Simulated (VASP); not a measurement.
# LiTbBr3 (P4mm) in VASP: relaxation of cell and atoms with PBE

Aim: the relaxation of cell and atoms of LiTbBr3 with PBE.

Everything below comes from runs of VASP 6.6.1. Logs are shortened: lines on timing, memory, paths and dates and some standing lists are left out, and cuts for length are marked.

### 1 The cell of the first run

It takes space group P4mm (No. 99, tetragonal). Conventional cell: a = 5.217 Å, b = 5.217 Å, c = 5.264 Å, α = 90.00°, β = 90.00°, γ = 90.00°. Li (site symmetry 4mm) has 6 Br at 2.52 to 2.75 Å within 3.3 Å. Tb (site symmetry 4mm) has 8 Br at 2.90 to 3.89 Å and 4 Li at 3.99 Å within 4.0 Å. Within 3.9 Å of Br (site symmetry 2mm) lie 2 Li at 2.62 Å and 2 Tb at 2.90 Å and 8 Br at 3.61 to 3.80 Å. Within 3.3 Å of Br (site symmetry 4mm) lie 2 Li at 2.52 to 2.75 Å.

The cell was generated, and may not be a known phase.

### 2 Relaxation of cell and atoms, PBE

Contents of INCAR:

```
PREC = Accurate ; ENCUT = 750
EDIFF = 1E-7 ; ISMEAR = 0
SIGMA = 0.1 ; LREAL = F
LASPH = T ; NELM = 200
ALGO = Normal ; ISIF = 3
LWAVE = F ; LCHARG = F
GGA = PE ; IBRION = 2
NSW = 100 ; EDIFFG = -0.01
GGA_COMPAT = F ; NELMIN = 4
LMAXMIX = 6
```

Contents of KPOINTS:

```
regular mesh
0
Gamma
  8 8 8
```

Contents of POSCAR:

```
LiTbBr3
1.0
    5.2166890533      0.0000000000      0.0000000000
    0.0000000000      5.2166890533      0.0000000000
    0.0000000000      0.0000000000      5.2644949656
Li Tb Br
1 1 3
Direct
    0.5000000000      0.5000000000      0.4688170517
    0.0000000000      0.0000000000      1.1801753060
    0.5000000000      0.0000000000      0.4208860868
    0.5000000000      0.5000000000      0.9468354188
    0.0000000000      0.5000000000      0.4208860868
```

Potentials or basis: VASP PAW PBE potentials, release 64 (Li_sv, Tb_3, Br), 4f in core.

Started as:

```bash
$ cat potpaw_PBE.64/Li_sv/POTCAR potpaw_PBE.64/Tb_3/POTCAR potpaw_PBE.64/Br/POTCAR > POTCAR
$ mpirun -np 1 vasp_std > vasp.out
```

OUTCAR:

```text
PREC = Accurate
   ENCUT = 750
   EDIFF = 1E-7
   ISMEAR = 0
   LREAL = F
   LASPH = T
   NELM = 200
   ISIF = 3
   GGA = PE
   IBRION = 2
   NSW = 100
   EDIFFG = -0.01
   NELMIN = 4

 ion  position               nearest neighbor table
   1  0.500  0.500  0.469-   4 2.52   3 2.62   5 2.62   3 2.62   5 2.62
   2  0.000  0.000  0.180-   3 2.90   5 2.90   5 2.90   3 2.90
   3  0.500  0.000  0.421-   1 2.62   1 2.62   2 2.90   2 2.90
   4  0.500  0.500  0.947-   1 2.52
   5  0.000  0.500  0.421-   1 2.62   1 2.62   2 2.90   2 2.90

  LATTYP: Found a simple tetragonal cell.
 ALAT       =     5.2166890533
 C/A-ratio  =     1.0091640333

  Lattice vectors:

 A1 = (   5.2166890533,   0.0000000000,   0.0000000000)
 A2 = (   0.0000000000,   5.2166890533,   0.0000000000)
 A3 = (   0.0000000000,   0.0000000000,   5.2644949656)

Analysis of symmetry for initial positions (statically):
=====================================================================
 Subroutine PRICEL returns:
 Original cell was already a primitive cell.

 Routine SETGRP: Setting up the symmetry group for a
 simple tetragonal supercell.

 Subroutine GETGRP returns: Found  8 space group operations
 (whereof  8 operations were pure point group operations)
 out of a pool of 16 trial point group operations.

The static configuration has the point symmetry C_4v.

Analysis of symmetry for dynamics (positions and initial velocities):
=====================================================================
 Subroutine PRICEL returns:
 Original cell was already a primitive cell.

 Routine SETGRP: Setting up the symmetry group for a
 simple tetragonal supercell.

 Subroutine GETGRP returns: Found  8 space group operations
 (whereof  8 operations were pure point group operations)
 out of a pool of 16 trial point group operations.

The dynamic configuration has the point symmetry C_4v.

 Subroutine INISYM returns: Found  8 space group operations
 (whereof  8 operations are pure point group operations),
 and found     1 'primitive' translations

----------------------------------------------------------------------------------------

                                     Primitive cell

  volume of cell :     143.2671

  direct lattice vectors                    reciprocal lattice vectors
     5.216689053  0.000000000  0.000000000     0.191692468  0.000000000  0.000000000
     0.000000000  5.216689053  0.000000000     0.000000000  0.191692468  0.000000000
     0.000000000  0.000000000  5.264494966     0.000000000  0.000000000  0.189951744

  length of vectors
     5.216689053  5.216689053  5.264494966     0.191692468  0.191692468  0.189951744

  position of ions in fractional coordinates (direct lattice)
     0.500000000  0.500000000  0.468817052
     0.000000000  0.000000000  0.180175306
     0.500000000  0.000000000  0.420886087
     0.500000000  0.500000000  0.946835419
     0.000000000  0.500000000  0.420886087

  ion indices of the primitive-cell ions
   primitive index   ion index
                 1           1
                 2           2
                 3           3
                 4           4
                 5           5

----------------------------------------------------------------------------------------

 KPOINTS: regular mesh

Automatic generation of k-mesh.
 Grid dimensions read from file:
 generate k-points for:    8    8    8

 Generating k-lattice:

  Cartesian coordinates                     Fractional coordinates (reciprocal lattice)
     0.023961559  0.000000000  0.000000000     0.125000000  0.000000000  0.000000000
     0.000000000  0.023961559  0.000000000     0.000000000  0.125000000  0.000000000
     0.000000000  0.000000000  0.023743968     0.000000000  0.000000000  0.125000000

  Length of vectors
     0.023961559  0.023961559  0.023743968

  Shift w.r.t. Gamma in fractional coordinates (k-lattice)
     0.000000000  0.000000000  0.000000000

 Subroutine IBZKPT returns following result:
 ===========================================

 Found     75 irreducible k-points:

 Following reciprocal coordinates:
            Coordinates               Weight
  0.000000  0.000000  0.000000      1.000000
  0.125000  0.000000  0.000000      4.000000
  0.250000  0.000000  0.000000      4.000000
  0.375000  0.000000  0.000000      4.000000
  0.500000  0.000000  0.000000      2.000000
  0.125000  0.125000  0.000000      4.000000
[... 16 lines left out ...]
  0.375000  0.125000  0.125000     16.000000
  0.500000  0.125000  0.125000      8.000000
 [... further k-points ...]
   k-points           NKPTS =     75   k-points in BZ     NKDIM =     75   number of bands    NBANDS=     20
   number of dos      NEDOS =    301   number of ions     NIONS =      5
   total plane-waves  NPLWV = 110592
   dimension x,y,z NGX =    48 NGY =   48 NGZ =   48
   dimension x,y,z NGXF=    96 NGYF=   96 NGZF=   96
   ions per type =               1   1   3
   NGX,Y,Z   is equivalent  to a cutoff of  15.30, 15.30, 15.16 a.u.
   NGXF,Y,Z  is equivalent  to a cutoff of  30.59, 30.59, 30.32 a.u.
 SYSTEM =  unknown system
   PREC   = accura    normal or accurate (medium, high low for compatibility)
   ISTART =      0    job   : 0-new  1-cont  2-samecut
   ICHARG =      2    charge: 1-file 2-atom 10-const
   ISPIN  =      1    spin polarized calculation?
   LNONCOLLINEAR =      F non collinear calculations
   LSORBIT =      F    spin-orbit coupling
   LASPH  =      T    aspherical Exc in radial PAW
   ENCUT  =  750.0 eV  55.12 Ry    7.42 a.u.  11.65 11.65 11.76*2*pi/ulx,y,z
   NELM   =    200;   NELMIN=  4; NELMDL= -5     # of ELM steps
   EDIFF  = 0.1E-06   stopping-criterion for ELM
   LREAL  =      F    real-space projection
   EDIFFG = -.1E-01   stopping-criterion for IOM
   NSW    =    100    number of steps for IOM
   IBRION =      2    ionic relax: 0-MD 1-quasi-New 2-CG
   NFREE  =      1    steps in history (QN), initial steepest desc. (CG)
   ISIF   =      3    stress and relaxation
   ISYM   =      2    0-nonsym 1-usesym 2-fastsym
   POTIM  = 0.5000    time-step for ionic-motion
   TEBEG  =    0.0;   TEEND  =   0.0 temperature during run
   PSTRESS=    0.0 pullay stress
   NELECT =      33.0000    total number of electrons
   NUPDOWN=      -1.0000    fix difference up-down
   EMIN   =  10.00;   EMAX   =-10.00  energy-range for DOS
   EFERMI =   0.00;   METHOD = LEGACY
   ISMEAR =     0;   SIGMA  =   0.10  broadening in eV -4-tet -1-fermi 0-gaus
   EFERMI_NEDOS =   21; number of points for ismear=-14 and -15
   IALGO  =     38    algorithm
   IMIX   =      4    mixing-type and parameters
     AMIX     =   0.40;   BMIX     =  1.00
     AMIX_MAG =   1.60;   BMIX_MAG =  1.00
  volume/ion in A,a.u.               =      28.65       193.36
  Fermi-wavevector in a.u.,A,eV,Ry     =   1.003531  1.896398 13.702068  1.007074
  Thomas-Fermi vector in A             =   2.136088
   LORBIT       =      0    0 simple, 1 ext, 2 COOP (PROOUT), +10 PAW based schemes
   GGA     = PE    functional components
   LHFCALC =     F    Hartree Fock is set to
   AEXX    =    0.0000 exact exchange contribution
   IVDW    =     0    specifies the selected vdW correction
   LEPSILON=     F    determine dielectric tensor
   LRPA    =     F    only Hartree local field effects (RPA)
 conjugate gradient relaxation of ions
 non-spin polarized calculation
 Gauss-broadening in eV      SIGMA  =   0.10
  energy-cutoff  :      750.00
  volume of cell :      143.27
 maximum number of plane-waves:      6748
 NGX is ok and might be reduce to    48
   NGX = 23   NGY = 23   NGZ = 23

 number of electron      33.0000004 magnetization

 Free energy of the ion-electron system (eV)
  ---------------------------------------------------
  ext. energy  EPLUGINS =         0.00000000
  ---------------------------------------------------
  free energy    TOTEN  =       -17.65755790 eV

  energy without entropy =      -17.64450469  energy(sigma->0) =      -17.65103129

 E-fermi :   3.6060     XC(G=0):  -8.3844

 val. band max:        3.6037089634   @ k =   0.3750   0.3750   0.2500
 cond. band min:       3.6089606161   @ k =   0.1250   0.0000   0.0000
 fundamental gap:      0.0052516527
 Fermi energy:         3.6060249487

 k-point     1 :       0.0000    0.0000    0.0000
  band No.  band energies     occupation
      1     -44.0215      2.00000
      2     -21.5550      2.00000
      3     -21.5550      2.00000
      4     -21.3667      2.00000
      5     -13.8126      2.00000
      6     -13.2841      2.00000
[... 12 lines left out ...]
     19       4.9082      0.00000
     20       5.1365      0.00000

 k-point     2 :       0.1250    0.0000    0.0000
  band No.  band energies     occupation
      1     -44.0215      2.00000
      2     -21.5592      2.00000
      3     -21.5549      2.00000
      4     -21.3660      2.00000
      5     -13.7861      2.00000
      6     -13.2963      2.00000
[... 12 lines left out ...]
     19       4.7142      0.00000
     20       5.1357      0.00000

 k-point     3 :       0.2500    0.0000    0.0000
  band No.  band energies     occupation
      1     -44.0215      2.00000
      2     -21.5693      2.00000
      3     -21.5547      2.00000
      4     -21.3643      2.00000
      5     -13.7134      2.00000
      6     -13.3343      2.00000
[... 12 lines left out ...]
     19       4.3409      0.00000
     20       5.1099      0.00000

 k-point     4 :       0.3750    0.0000    0.0000
  band No.  band energies     occupation
      1     -44.0215      2.00000
      2     -21.5791      2.00000
      3     -21.5544      2.00000
      4     -21.3627      2.00000
      5     -13.6139      2.00000
      6     -13.3996      2.00000
[... 429 lines left out ...]
 k-point    23 :       0.3750    0.1250    0.1250
  band No.  band energies     occupation
      1     -44.0215      2.00000
      2     -21.5789      2.00000
      3     -21.5585      2.00000
      4     -21.3625      2.00000
      5     -13.5910      2.00000
      6     -13.3965      2.00000
[... 12 lines left out ...]
     19       4.4540      0.00000
     20       4.9951      0.00000

 k-point    24 :       0.5000    0.1250    0.1250
  band No.  band energies     occupation
      1     -44.0215      2.00000
      2     -21.5829      2.00000
      3     -21.5584      2.00000
      4     -21.3619      2.00000
      5     -13.5180      2.00000
      6     -13.4551      2.00000
[... 12 lines left out ...]
     19       4.6046      0.00000
     20       4.9290      0.00000

 [... further k-points ...]

------------------------ aborting loop because EDIFF is reached ----------------------------------------

  FORCE on cell =-STRESS in cart. coord.  units (eV):
  Direction    XX          YY          ZZ          XY          YZ          ZX
  --------------------------------------------------------------------------------------
  -------------------------------------------------------------------------------------
  Total       -0.0063823     -0.0063823     -0.0150109      0.0000000      0.0000000      0.0000000
  in kB       -0.0713741     -0.0713741     -0.1678688      0.0000000      0.0000000      0.0000000
  external PRESSURE =      -0.1035390 kB  Pullay stress =       0.0000000 kB

 VOLUME and BASIS-vectors are now :
 -----------------------------------------------------------------------------
  energy-cutoff  :      750.00
  volume of cell :      143.27
      direct lattice vectors                 reciprocal lattice vectors
     5.216689053  0.000000000  0.000000000     0.191692468  0.000000000  0.000000000
     0.000000000  5.216689053  0.000000000     0.000000000  0.191692468  0.000000000
     0.000000000  0.000000000  5.264494966     0.000000000  0.000000000  0.189951744

 POSITION                                       TOTAL-FORCE (eV/Angst)
 -----------------------------------------------------------------------------------
      2.60834      2.60834      2.46809         0.000000      0.000000      0.005895
      0.00000      0.00000      0.94853         0.000000     -0.000000      0.002865
      2.60834      0.00000      2.21575         0.000000     -0.000000     -0.001024
      2.60834      2.60834      4.98461         0.000000     -0.000000     -0.006714
      0.00000      2.60834      2.21575         0.000000     -0.000000     -0.001024
 -----------------------------------------------------------------------------------
    total drift:                                0.000000      0.000000      0.000235

  FREE ENERGIE OF THE ION-ELECTRON SYSTEM (eV)
  ---------------------------------------------------
  free  energy   TOTEN  =       -17.6575578998 eV

  energy  without entropy=      -17.6445046857  energy(sigma->0) =      -17.65103129

 reached required accuracy - stopping structural energy minimisation
```

It took 6 min on 1 thread of Intel Xeon Platinum 8259CL at 2.50GHz (Skylake/Cascade Lake), shared host; peak memory 0.59 GiB.

What came out:

```
Free energy                  : -17.6576 eV
Pressure after relaxing      : 0.0 GPa
Largest force after relaxing : 0.007 eV/Å
Band gap on the k mesh       : zero (an odd number of electrons rules out a gap without spin polarisation)
```

Forces in eV/Å, atoms in the order of the input:
```
Li   0.000  0.000  0.006
Tb   0.000  0.000  0.003
Br   0.000  0.000 -0.001
Br   0.000  0.000 -0.007
Br   0.000  0.000 -0.001
```

Final structure:
```
CELL_PARAMETERS angstrom
5.21669 0.00000 0.00000
0.00000 5.21669 0.00000
0.00000 0.00000 5.26449
ATOMIC_POSITIONS crystal
Li 0.50000 0.50000 0.46882
Tb 0.00000 0.00000 0.18018
Br 0.50000 0.00000 0.42089
Br 0.50000 0.50000 0.94684
Br 0.00000 0.50000 0.42089
```

Caveat: the relaxation stopped at its first step, so nothing moved; spin-orbit coupling is left out, which moves the levels of the heavy elements; the 4f electrons are frozen in the core, so they carry no moment and show no levels; an odd number of electrons without spin polarisation forces a metal; a magnetic or distorted state may lie lower; the run has no spin polarisation.
